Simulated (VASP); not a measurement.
# WS2 in VASP: single point with r2SCAN

Aim: the single point of WS2 with r2SCAN.

All numbers are computed with VASP 6.6.1; they aren't measurements. Logs are shortened: lines on timing, memory, paths and dates and some standing lists are left out, and cuts for length are marked.

## (1) The cell of the first run

The cell holds a slab with vacuum, 6 atoms: a = 3.182 Å, b = 3.182 Å, c = 44.369 Å, α = 90.00°, β = 90.00°, γ = 120.00°.

## (2) Single point, r2SCAN

POSCAR

```
WS2
1.0
    3.1816480386      0.0000000000      0.0000000000
   -1.5908240193      2.7553880273      0.0000000000
    0.0000000000      0.0000000000     44.3688380887
S W
4 2
Direct
    0.3333333333      0.6666666667      0.3910372013
    0.3333333333      0.6666666667      0.4613164378
    0.0000000000      0.0000000000      0.5386904934
    0.0000000000      0.0000000000      0.6089710043
    0.6666666667      0.3333333333      0.4261768382
    0.3333333333      0.6666666667      0.5738347548
```

INCAR.step1

```
SYSTEM = WS2
  PREC = Accurate
  ENCUT = 440
  ISMEAR = 0
  SIGMA = 0.02
  LREAL = .False.
  LASPH = .True.
  NELM = 120
  LDIPOL = .True.
  IDIPOL = 3
  DIPOL = 0.5 0.5 0.500
  NBANDS = 35
  GGA = PE
  ALGO = Normal
  EDIFF = 1E-5
  LWAVE = .True.
  LCHARG = .False.
  GGA_COMPAT = .False.
  NELMDL = -8
```

INCAR.step2

```
SYSTEM = WS2
  PREC = Accurate
  ENCUT = 440
  EDIFF = 1E-6
  ISMEAR = 0
  SIGMA = 0.02
  LREAL = .False.
  LASPH = .True.
  NELM = 120
  ALGO = Normal
  ISIF = 2
  LWAVE = .False.
  LCHARG = .False.
  LDIPOL = .True.
  IDIPOL = 3
  DIPOL = 0.5 0.5 0.500
  METAGGA = R2SCAN
  LMIXTAU = .True.
  NBANDS = 35
  ISTART = 1
  GGA_COMPAT = .False.
```

KPOINTS

```
regular mesh
0
Gamma
  12 12 1
  0 0 0
```

Potentials or basis: VASP PAW PBE potentials, release 64 (S, W_sv).

The run is started by

```sh
$ cat potpaw_PBE.64/S/POTCAR potpaw_PBE.64/W_sv/POTCAR > POTCAR
$ cp INCAR.step1 INCAR
$ mpirun -np 1 vasp_std > vasp.out
$ cp INCAR.step2 INCAR
$ mpirun -np 1 vasp_std > vasp.out
```

OUTCAR:

```text
SYSTEM = WS2
   PREC = Accurate
   ENCUT = 440
   EDIFF = 1E-6
   ISMEAR = 0
   LREAL = .False.
   LASPH = .True.
   NELM = 120
   ISIF = 2
   METAGGA = R2SCAN
   ISTART = 1

 ion  position               nearest neighbor table
   1  0.333  0.667  0.391-   5 2.41   5 2.41   5 2.41
   2  0.333  0.667  0.461-   5 2.41   5 2.41   5 2.41
   3  0.000  0.000  0.539-   6 2.41   6 2.41   6 2.41
   4  0.000  0.000  0.609-   6 2.41   6 2.41   6 2.41
   5  0.667  0.333  0.426-   2 2.41   2 2.41   2 2.41   1 2.41   1 2.41   1 2.41
   6  0.333  0.667  0.574-   4 2.41   4 2.41   4 2.41   3 2.41   3 2.41   3 2.41

  LATTYP: Found a hexagonal cell.
 ALAT       =     3.1816480386
 C/A-ratio  =    13.9452376726

  Lattice vectors:

 A1 = (   3.1816480386,   0.0000000000,   0.0000000000)
 A2 = (  -1.5908240193,   2.7553880273,   0.0000000000)
 A3 = (   0.0000000000,   0.0000000000,  44.3688380887)

Analysis of symmetry for initial positions (statically):
=====================================================================
 Subroutine PRICEL returns:
 Original cell was already a primitive cell.

 Routine SETGRP: Setting up the symmetry group for a
 hexagonal supercell.

 Subroutine GETGRP returns: Found  6 space group operations
 (whereof  6 operations were pure point group operations)
 out of a pool of 24 trial point group operations.

The static configuration has the point symmetry C_3v.

Analysis of symmetry for dynamics (positions and initial velocities):
=====================================================================
 Subroutine PRICEL returns:
 Original cell was already a primitive cell.

 Routine SETGRP: Setting up the symmetry group for a
 hexagonal supercell.

 Subroutine GETGRP returns: Found  6 space group operations
 (whereof  6 operations were pure point group operations)
 out of a pool of 24 trial point group operations.

The dynamic configuration has the point symmetry C_3v.

 Subroutine INISYM returns: Found  6 space group operations
 (whereof  6 operations are pure point group operations),
 and found     1 'primitive' translations

----------------------------------------------------------------------------------------

                                     Primitive cell

  volume of cell :     388.9672

  direct lattice vectors                    reciprocal lattice vectors
     3.181648039  0.000000000  0.000000000     0.314302521  0.181462645  0.000000000
    -1.590824019  2.755388027  0.000000000     0.000000000  0.362925290  0.000000000
     0.000000000  0.000000000 44.368838089     0.000000000  0.000000000  0.022538341

  length of vectors
     3.181648039  3.181648039 44.368838089     0.362925290  0.362925290  0.022538341

  position of ions in fractional coordinates (direct lattice)
     0.333333333  0.666666667  0.391037201
     0.333333333  0.666666667  0.461316438
     0.000000000  0.000000000  0.538690493
     0.000000000  0.000000000  0.608971004
     0.666666667  0.333333333  0.426176838
     0.333333333  0.666666667  0.573834755

  ion indices of the primitive-cell ions
   primitive index   ion index
                 1           1
                 2           2
                 3           3
                 4           4
                 5           5
                 6           6

----------------------------------------------------------------------------------------

 KPOINTS: regular mesh

Automatic generation of k-mesh.
 Grid dimensions read from file:
 generate k-points for:   12   12    1

 Generating k-lattice:

  Cartesian coordinates                     Fractional coordinates (reciprocal lattice)
     0.026191877  0.015121887  0.000000000     0.083333333  0.000000000  0.000000000
     0.000000000  0.030243774  0.000000000     0.000000000  0.083333333  0.000000000
     0.000000000  0.000000000  0.022538341     0.000000000  0.000000000  1.000000000

  Length of vectors
     0.030243774  0.030243774  0.022538341

  Shift w.r.t. Gamma in fractional coordinates (k-lattice)
     0.000000000  0.000000000  0.000000000

 Subroutine IBZKPT returns following result:
 ===========================================

 Found     19 irreducible k-points:

 Following reciprocal coordinates:
            Coordinates               Weight
  0.000000  0.000000  0.000000      1.000000
  0.083333  0.000000  0.000000      6.000000
  0.166667  0.000000  0.000000      6.000000
  0.250000  0.000000  0.000000      6.000000
  0.333333  0.000000  0.000000      6.000000
  0.416667  0.000000  0.000000      6.000000
[... 11 lines left out ...]
  0.333333  0.250000  0.000000     12.000000
  0.333333  0.333333  0.000000      2.000000
   k-points           NKPTS =     19   k-points in BZ     NKDIM =     19   number of bands    NBANDS=     35
   number of dos      NEDOS =    301   number of ions     NIONS =      6
   total plane-waves  NPLWV = 184320
   dimension x,y,z NGX =    24 NGY =   24 NGZ =  320
   dimension x,y,z NGXF=    48 NGYF=   48 NGZF=  640
   ions per type =               4   2
   NGX,Y,Z   is equivalent  to a cutoff of  12.54, 12.54, 11.99 a.u.
   NGXF,Y,Z  is equivalent  to a cutoff of  25.08, 25.08, 23.98 a.u.
 SYSTEM =  WS2
   PREC   = accura    normal or accurate (medium, high low for compatibility)
   ISTART =      1    job   : 0-new  1-cont  2-samecut
   ICHARG =      0    charge: 1-file 2-atom 10-const
   ISPIN  =      1    spin polarized calculation?
   LNONCOLLINEAR =      F non collinear calculations
   LSORBIT =      F    spin-orbit coupling
   LASPH  =      T    aspherical Exc in radial PAW
   ENCUT  =  440.0 eV  32.34 Ry    5.69 a.u.   5.44  5.44 75.89*2*pi/ulx,y,z
   NELM   =    120;   NELMIN=  2; NELMDL=  0     # of ELM steps
   EDIFF  = 0.1E-05   stopping-criterion for ELM
   LREAL  =      F    real-space projection
   EDIFFG = 0.1E-04   stopping-criterion for IOM
   NSW    =      0    number of steps for IOM
   IBRION =     -1    ionic relax: 0-MD 1-quasi-New 2-CG
   NFREE  =      0    steps in history (QN), initial steepest desc. (CG)
   ISIF   =      2    stress and relaxation
   ISYM   =      2    0-nonsym 1-usesym 2-fastsym
   POTIM  = 0.5000    time-step for ionic-motion
   TEBEG  =    0.0;   TEEND  =   0.0 temperature during run
   PSTRESS=    0.0 pullay stress
   NELECT =      52.0000    total number of electrons
   NUPDOWN=      -1.0000    fix difference up-down
   EMIN   =  10.00;   EMAX   =-10.00  energy-range for DOS
   EFERMI =   0.00;   METHOD = LEGACY
   ISMEAR =     0;   SIGMA  =   0.02  broadening in eV -4-tet -1-fermi 0-gaus
   EFERMI_NEDOS =   21; number of points for ismear=-14 and -15
   IALGO  =     38    algorithm
   IMIX   =      4    mixing-type and parameters
     AMIX     =   0.40;   BMIX     =  1.00
     AMIX_MAG =   1.60;   BMIX_MAG =  1.00
  volume/ion in A,a.u.               =      64.83       437.48
  Fermi-wavevector in a.u.,A,eV,Ry     =   0.837089  1.581869  9.533847  0.700718
  Thomas-Fermi vector in A             =   1.950921
   LORBIT       =      0    0 simple, 1 ext, 2 COOP (PROOUT), +10 PAW based schemes
   METAGGA = R2SCAN    functional components
   LHFCALC =     F    Hartree Fock is set to
   AEXX    =    0.0000 exact exchange contribution
   IVDW    =     0    specifies the selected vdW correction
   LEPSILON=     F    determine dielectric tensor
   LRPA    =     F    only Hartree local field effects (RPA)
 non-spin polarized calculation
 Gauss-broadening in eV      SIGMA  =   0.02
  energy-cutoff  :      440.00
  volume of cell :      388.97
 maximum number of plane-waves:      8301
 NGX is ok and might be reduce to    24

 number of electron      52.0000000 magnetization

 dipolmoment           0.000000      0.000000     -0.001297 electrons x Angstroem

 Free energy of the ion-electron system (eV)
  ---------------------------------------------------
  ext. energy  EPLUGINS =         0.00000000
  ---------------------------------------------------
  free energy    TOTEN  =      -140.11688054 eV

  energy without entropy =     -140.11688054  energy(sigma->0) =     -140.11688054

 E-fermi :  -1.8645     XC(G=0):  -3.4045

 val. band max:       -2.1411558798   @ k =   0.0000   0.0000   0.0000
 cond. band min:      -0.5547236608   @ k =   0.3333   0.3333   0.0000
 fundamental gap:      1.5864322190
 Fermi energy:        -1.8645104913

 k-point     1 :       0.0000    0.0000    0.0000
  band No.  band energies     occupation
      1     -78.4332      2.00000
      2     -78.4071      2.00000
      3     -42.0207      2.00000
      4     -41.9946      2.00000
      5     -41.8667      2.00000
      6     -41.8667      2.00000
[... 27 lines left out ...]
     34       0.7998      0.00000
     35       3.1863      0.00000

 k-point     2 :       0.0833    0.0000    0.0000
  band No.  band energies     occupation
      1     -78.4319      2.00000
      2     -78.4058      2.00000
      3     -42.0162      2.00000
      4     -41.9901      2.00000
      5     -41.8912      2.00000
      6     -41.8723      2.00000
[... 27 lines left out ...]
     34       0.8630      0.00000
     35       3.4563      0.00000

 k-point     3 :       0.1667    0.0000    0.0000
  band No.  band energies     occupation
      1     -78.4284      2.00000
      2     -78.4023      2.00000
      3     -42.0038      2.00000
      4     -41.9777      2.00000
      5     -41.9577      2.00000
      6     -41.9317      2.00000
[... 27 lines left out ...]
     34       1.3788      0.00000
     35       3.8964      0.00000

 k-point     4 :       0.2500    0.0000    0.0000
  band No.  band energies     occupation
      1     -78.4236      2.00000
      2     -78.3975      2.00000
      3     -42.0473      2.00000
      4     -42.0214      2.00000
      5     -41.9870      2.00000
      6     -41.9608      2.00000
[... 27 lines left out ...]
     34       1.9237      0.00000
     35       4.5227      0.00000

 k-point     5 :       0.3333    0.0000    0.0000
  band No.  band energies     occupation
      1     -78.4188      2.00000
      2     -78.3927      2.00000
      3     -42.1356      2.00000
      4     -42.1097      2.00000
      5     -41.9700      2.00000
      6     -41.9439      2.00000
[... 448 lines left out ...]
 k-point    17 :       0.2500    0.2500    0.0000
  band No.  band energies     occupation
      1     -78.4140      2.00000
      2     -78.3880      2.00000
      3     -42.1572      2.00000
      4     -42.1313      2.00000
      5     -42.0185      2.00000
      6     -41.9925      2.00000
[... 27 lines left out ...]
     34       3.0398      0.00000
     35       4.8785      0.00000

 k-point    18 :       0.3333    0.2500    0.0000
  band No.  band energies     occupation
      1     -78.4122      2.00000
      2     -78.3862      2.00000
      3     -42.1614      2.00000
      4     -42.1355      2.00000
      5     -42.0543      2.00000
      6     -42.0284      2.00000
[... 27 lines left out ...]
     34       3.2351      0.00000
     35       4.2184      0.00000

 k-point    19 :       0.3333    0.3333    0.0000
  band No.  band energies     occupation
      1     -78.4116      2.00000
      2     -78.3855      2.00000
      3     -42.1332      2.00000
      4     -42.1072      2.00000
      5     -42.0975      2.00000
      6     -42.0716      2.00000
[... 27 lines left out ...]
     34       3.4281      0.00000
     35       4.4272      0.00000

------------------------ aborting loop because EDIFF is reached ----------------------------------------

 vacuum level on the upper side and lower side of the slab       (xc-potential included)        -0.012         0.015

  FORCE on cell =-STRESS in cart. coord.  units (eV):
  Direction    XX          YY          ZZ          XY          YZ          ZX
  --------------------------------------------------------------------------------------
  -------------------------------------------------------------------------------------
  Total        0.1396048      0.1396048      0.0814085      0.0000000      0.0000000      0.0000000
  in kB        0.5750398      0.5750398      0.3353262      0.0000000      0.0000000      0.0000000
  external PRESSURE =       0.4951353 kB  Pullay stress =       0.0000000 kB

 VOLUME and BASIS-vectors are now :
 -----------------------------------------------------------------------------
  energy-cutoff  :      440.00
  volume of cell :      388.97
      direct lattice vectors                 reciprocal lattice vectors
     3.181648039  0.000000000  0.000000000     0.314302521  0.181462645  0.000000000
    -1.590824019  2.755388027  0.000000000     0.000000000  0.362925290  0.000000000
     0.000000000  0.000000000 44.368838089     0.000000000  0.000000000  0.022538341

 POSITION                                       TOTAL-FORCE (eV/Angst)
 -----------------------------------------------------------------------------------
     -0.00000      1.83693     17.34987        -0.000000      0.000000     -0.019300
     -0.00000      1.83693     20.46807         0.000000     -0.000000      0.023175
      0.00000      0.00000     23.90107         0.000000     -0.000000     -0.022336
      0.00000      0.00000     27.01934         0.000000     -0.000000      0.019978
      1.59082      0.91846     18.90897        -0.000000      0.000000     -0.004749
     -0.00000      1.83693     25.46038         0.000000     -0.000000      0.003232
 -----------------------------------------------------------------------------------
    total drift:                                0.000000     -0.000000      0.000035

  FREE ENERGIE OF THE ION-ELECTRON SYSTEM (eV)
  ---------------------------------------------------
  free  energy   TOTEN  =      -140.1168805395 eV

  energy  without entropy=     -140.1168805395  energy(sigma->0) =     -140.11688054

 vacuum level on the upper side and lower side of the slab         3.430         3.457
```

Run time: 43 min. Hardware: 1 thread of Oxide Virtual Turin-like, shared host; peak memory 0.55 GiB.

Results:

```yaml
Free_energy: -140.1169 eV
Largest_force: 0.023 eV/Å
Band_gap_on_the_k_mesh: 1.59 eV (least direct gap 1.90 eV)
```

Forces in eV/Å, atoms in the order of the input:
```
S    0.000  0.000 -0.019
S    0.000  0.000  0.023
S    0.000  0.000 -0.022
S    0.000  0.000  0.020
W    0.000  0.000 -0.005
W    0.000  0.000  0.003
```

Caveat: the PAW data sets were made with another functional, which shifts forces and pressure a little; spin-orbit coupling is left out, which moves the levels of the heavy elements.
